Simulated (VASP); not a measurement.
# Si3Ge (R3m) in VASP: single point with PBE

Aim: the single point of Si3Ge with PBE.

Program: VASP 6.6.1. These are calculated values, not measurements. Logs are shortened: lines on timing, memory, paths and dates and some standing lists are left out, and cuts for length are marked.

**1. The cell of the first run**

The structure is trigonal, space group R3m (No. 160). The conventional cell has a = 4.036 Å, b = 4.036 Å, c = 19.761 Å, α = 90.00°, β = 90.00°, γ = 120.00°. Within 3.3 Å of Si (site symmetry 3m) lie 3 Si at 2.46 Å and 1 Ge at 2.50 Å. Si (site symmetry 3m) has 1 Si at 2.44 Å and 3 Ge at 2.48 Å within 3.2 Å. Within 3.2 Å of Si (site symmetry 3m) lie 4 Si at 2.44 to 2.46 Å. Within 3.3 Å of Ge (site symmetry 3m) lie 4 Si at 2.48 to 2.50 Å.

**2. Single point, PBE (strain +3.9%)**

INCAR reads:

```
PREC     = Accurate       # precision mode
ENCUT    = 520            # plane-wave cutoff, eV
EDIFF    = 1E-6           # SCF threshold, eV
ISMEAR   = -1             # smearing method
SIGMA    = 0.02           # smearing width, eV
LREAL    = False          # projectors in reciprocal space
LASPH    = True           # aspherical terms in the spheres
NELM     = 60             # most SCF steps
ALGO     = Normal         # electronic algorithm
ISIF     = 2              # what is computed and relaxed
LWAVE    = False          # write WAVECAR
LCHARG   = True           # write CHGCAR
GGA      = PE             # functional
LELF     = True           # ELF
LVHAR    = True         
NBANDS   = 21             # bands
```

KPOINTS reads:

```
Automatic mesh
0
Gamma
  8 8 8
```

POSCAR reads:

```
Si3Ge
1.0
    2.0180276755      1.1651088217      6.5869971652
   -2.0180276755      1.1651088217      6.5869971652
    0.0000000000     -2.3302176434      6.5869971652
Si Ge
3 1
Direct
    1.0014592231      0.0014592231      0.0014592231
    0.4986061564      0.4986061564      0.4986061564
    0.3751685846      0.3751685846      0.3751685846
    0.8747660359      0.8747660359      0.8747660359
```

Potentials or basis: VASP PAW PBE potentials, release 64 (Si, Ge_d).

Started as:

```
cat potpaw_PBE.64/Si/POTCAR potpaw_PBE.64/Ge_d/POTCAR > POTCAR
mpirun -np 1 vasp_std > vasp.out
```

OUTCAR:

```text
PREC = Accurate
   ENCUT = 520
   EDIFF = 1E-6
   ISMEAR = -1
   LREAL = False
   LASPH = True
   NELM = 60
   ISIF = 2
   GGA = PE

 ion  position               nearest neighbor table
   1  0.001  0.001  0.001-   3 2.46   3 2.46   3 2.46   4 2.50
   2  0.499  0.499  0.499-   3 2.44   4 2.48   4 2.48   4 2.48
   3  0.375  0.375  0.375-   2 2.44   1 2.46   1 2.46   1 2.46
   4  0.875  0.875  0.875-   2 2.48   2 2.48   2 2.48   1 2.50

  LATTYP: Found a trigonal (rhomboedric) cell.
 ALAT       =     6.9870198168
 COS(alpha) =     0.8331599615

  Lattice vectors:

 A1 = (   2.0180276755,   1.1651088217,   6.5869971652)
 A2 = (  -2.0180276755,   1.1651088217,   6.5869971652)
 A3 = (   0.0000000000,  -2.3302176434,   6.5869971652)

Analysis of symmetry for initial positions (statically):
=====================================================================
 Subroutine PRICEL returns:
 Original cell was already a primitive cell.

 Routine SETGRP: Setting up the symmetry group for a
 trigonal (rhombohedral) supercell.

 Subroutine GETGRP returns: Found  6 space group operations
 (whereof  6 operations were pure point group operations)
 out of a pool of 12 trial point group operations.

The static configuration has the point symmetry C_3v.

Analysis of symmetry for dynamics (positions and initial velocities):
=====================================================================
 Subroutine PRICEL returns:
 Original cell was already a primitive cell.

 Routine SETGRP: Setting up the symmetry group for a
 trigonal (rhombohedral) supercell.

 Subroutine GETGRP returns: Found  6 space group operations
 (whereof  6 operations were pure point group operations)
 out of a pool of 12 trial point group operations.

The dynamic configuration has the point symmetry C_3v.

 Subroutine INISYM returns: Found  6 space group operations
 (whereof  6 operations are pure point group operations),
 and found     1 'primitive' translations

----------------------------------------------------------------------------------------

                                     Primitive cell

  volume of cell :      92.9249

[... 86 lines left out ...]
   ISPIN  =      1    spin polarized calculation?
   LNONCOLLINEAR =      F non collinear calculations
   LSORBIT =      F    spin-orbit coupling
   LASPH  =      T    aspherical Exc in radial PAW
   ENCUT  =  520.0 eV  38.22 Ry    6.18 a.u.  12.99 12.99 12.99*2*pi/ulx,y,z
   NELM   =     60;   NELMIN=  2; NELMDL= -5     # of ELM steps
   EDIFF  = 0.1E-05   stopping-criterion for ELM
   LREAL  =      F    real-space projection
   EDIFFG = 0.1E-04   stopping-criterion for IOM
   NSW    =      0    number of steps for IOM
   IBRION =     -1    ionic relax: 0-MD 1-quasi-New 2-CG
   NFREE  =      0    steps in history (QN), initial steepest desc. (CG)
   ISIF   =      2    stress and relaxation
   ISYM   =      2    0-nonsym 1-usesym 2-fastsym
   POTIM  = 0.5000    time-step for ionic-motion
   TEBEG  =    0.0;   TEEND  =   0.0 temperature during run
   PSTRESS=    0.0 pullay stress
   NELECT =      26.0000    total number of electrons
   NUPDOWN=      -1.0000    fix difference up-down
   EMIN   =  10.00;   EMAX   =-10.00  energy-range for DOS
   EFERMI =   0.00;   METHOD = LEGACY
   ISMEAR =    -1;   SIGMA  =   0.02  broadening in eV -4-tet -1-fermi 0-gaus
   EFERMI_NEDOS =   21; number of points for ismear=-14 and -15
   IALGO  =     38    algorithm
   IMIX   =      4    mixing-type and parameters
     AMIX     =   0.40;   BMIX     =  1.00
     AMIX_MAG =   1.60;   BMIX_MAG =  1.00
  volume/ion in A,a.u.               =      23.23       156.77
  Fermi-wavevector in a.u.,A,eV,Ry     =   1.070751  2.023426 15.599185  1.146508
  Thomas-Fermi vector in A             =   2.206471
   LORBIT       =      0    0 simple, 1 ext, 2 COOP (PROOUT), +10 PAW based schemes
   GGA     = PE    functional components
   LHFCALC =     F    Hartree Fock is set to
   AEXX    =    0.0000 exact exchange contribution
   IVDW    =     0    specifies the selected vdW correction
   LEPSILON=     F    determine dielectric tensor
   LRPA    =     F    only Hartree local field effects (RPA)
 non-spin polarized calculation
  energy-cutoff  :      520.00
  volume of cell :       92.92
 maximum number of plane-waves:      2547
 NGX is ok and might be reduce to    54
   NGX = 25   NGY = 25   NGZ = 25

 number of electron      25.9999995 magnetization

 Free energy of the ion-electron system (eV)
  ---------------------------------------------------
  ext. energy  EPLUGINS =         0.00000000
  ---------------------------------------------------
  free energy    TOTEN  =       -20.55304488 eV

  energy without entropy =      -20.55304488  energy(sigma->0) =      -20.55304488

 E-fermi :   4.8215     XC(G=0):  -9.0786

 val. band max:        4.5114651701   @ k =   0.0000   0.0000   0.0000
 cond. band min:       5.1375182638   @ k =   0.5000   0.5000   0.0000
 fundamental gap:      0.6260530938
 Fermi energy:         4.8215270511

 k-point     1 :       0.0000    0.0000    0.0000
  band No.  band energies     occupation
      1     -19.6739      2.00000
      2     -19.6712      2.00000
      3     -19.6712      2.00000
      4     -19.6532      2.00000
      5     -19.6532      2.00000
      6      -6.9209      2.00000
[... 565 lines left out ...]
     20       9.5744      0.00000
     21      10.5893      0.00000

 [... further k-points ...]

------------------------ aborting loop because EDIFF is reached ----------------------------------------

  FORCE on cell =-STRESS in cart. coord.  units (eV):
  Direction    XX          YY          ZZ          XY          YZ          ZX
  --------------------------------------------------------------------------------------
  -------------------------------------------------------------------------------------
  Total       -3.5817131     -3.5817131     -3.5732582      0.0000000      0.0000000      0.0000000
  in kB      -61.7545609    -61.7545609    -61.6087845      0.0000000      0.0000000      0.0000000
  external PRESSURE =     -61.7059688 kB  Pullay stress =       0.0000000 kB

 VOLUME and BASIS-vectors are now :
 -----------------------------------------------------------------------------
  energy-cutoff  :      520.00
  volume of cell :       92.92
      direct lattice vectors                 reciprocal lattice vectors
     2.018027675  1.165108822  6.586997165     0.247766671  0.143048154  0.050604748
    -2.018027675  1.165108822  6.586997165    -0.247766671  0.143048154  0.050604748
     0.000000000 -2.330217643  6.586997165     0.000000000 -0.286096309  0.050604748

 POSITION                                       TOTAL-FORCE (eV/Angst)
 -----------------------------------------------------------------------------------
      0.00000      0.00000      0.02884         0.000000      0.000000      0.050278
      0.00000      0.00000      9.85295         0.000000      0.000000     -0.064387
      0.00000      0.00000      7.41370         0.000000     -0.000000      0.005494
      0.00000      0.00000     17.28624         0.000000      0.000000      0.008615
 -----------------------------------------------------------------------------------
    total drift:                               -0.000000     -0.000000     -0.000398

  FREE ENERGIE OF THE ION-ELECTRON SYSTEM (eV)
  ---------------------------------------------------
  free  energy   TOTEN  =       -20.5530448827 eV

  energy  without entropy=      -20.5530448816  energy(sigma->0) =      -20.55304488
```

OSZICAR:

```text
N       E                     dE             d eps       ncg     rms          rms(c)
DAV:   1     0.152086390223E+03    0.15209E+03   -0.11753E+04  3369   0.185E+03
DAV:   2     0.128019154088E+01   -0.15081E+03   -0.14354E+03  2968   0.514E+02
DAV:   3    -0.199115929553E+02   -0.21192E+02   -0.20992E+02  3336   0.105E+02
DAV:   4    -0.207348741913E+02   -0.82328E+00   -0.82271E+00  3313   0.222E+01
DAV:   5    -0.207559785684E+02   -0.21104E-01   -0.21103E-01  3558   0.391E+00    0.539E+00
DAV:   6    -0.206188370784E+02    0.13714E+00   -0.72472E-02  3277   0.176E+00    0.324E+00
DAV:   7    -0.205495989491E+02    0.69238E-01   -0.13964E-01  3083   0.208E+00    0.200E-01
DAV:   8    -0.205517442543E+02   -0.21453E-02   -0.92826E-03  3344   0.842E-01    0.135E-01
DAV:   9    -0.205529147782E+02   -0.11705E-02   -0.17015E-03  3113   0.193E-01    0.620E-02
DAV:  10    -0.205530050915E+02   -0.90313E-04   -0.85561E-05  3411   0.550E-02    0.346E-02
DAV:  11    -0.205530447028E+02   -0.39611E-04   -0.74364E-05  3035   0.452E-02    0.513E-03
DAV:  12    -0.205530448827E+02   -0.17995E-06   -0.31659E-06  3440   0.148E-02
   1 F= -.20553045E+02 E0= -.20553045E+02  d E =-.111821E-08
```

stdout:

```text
POSCAR found type information on POSCAR SiGe
 POSCAR found :  2 types and       4 ions
 scaLAPACK will be used
 LDA part: xc-table for (Slater+PW92), standard interpolation
 POSCAR, INCAR and KPOINTS ok, starting setup
 FFT: planning ... GRIDC
 FFT: planning ... GRID_SOFT
 FFT: planning ... GRID
 WAVECAR not read
 entering main loop
```

Run time: 5.9 min. Hardware: 1 thread of Intel Xeon Platinum 8488C (Sapphire Rapids), shared host; peak memory 0.44 GiB.

Results:

* Free energy: -20.5530 eV
* Pressure: -6.2 GPa
* Largest force: 0.064 eV/Å
* Band gap on the k mesh: 0.63 eV, indirect (least direct gap 0.71 eV)

Forces on the atoms (eV/Å):
```
Si   0.000  0.000  0.050
Si   0.000  0.000 -0.064
Si   0.000  0.000  0.005
Ge   0.000  0.000  0.009
```

Levels at points of the mesh, in eV from the valence-band top:
| k point | band 10 | band 11 | band 12 | band 13 | band 14 | band 15 | band 16 | band 17 |
| --- | --- | --- | --- | --- | --- | --- | --- | --- |
| (0.00, 0.00, 0.00) | -1.18 | -0.03 | 0.00 | 0.00 | 0.71 | 1.32 | 2.45 | 2.45 |
| (0.50, 0.00, 0.00) | -3.24 | -3.18 | -2.13 | -1.93 | 1.40 | 1.71 | 4.14 | 4.31 |
| (0.50, 0.50, 0.00) | -2.63 | -2.61 | -1.15 | -1.15 | 0.63 | 0.89 | 1.07 | 3.42 |
| (0.50, 0.50, 0.50) | -0.88 | -0.88 | -0.59 | -0.59 | 1.24 | 1.28 | 3.20 | 3.20 |

Caveat: the cell differs from its parent crystal (strain +3.9%). A k mesh can miss the band edges.
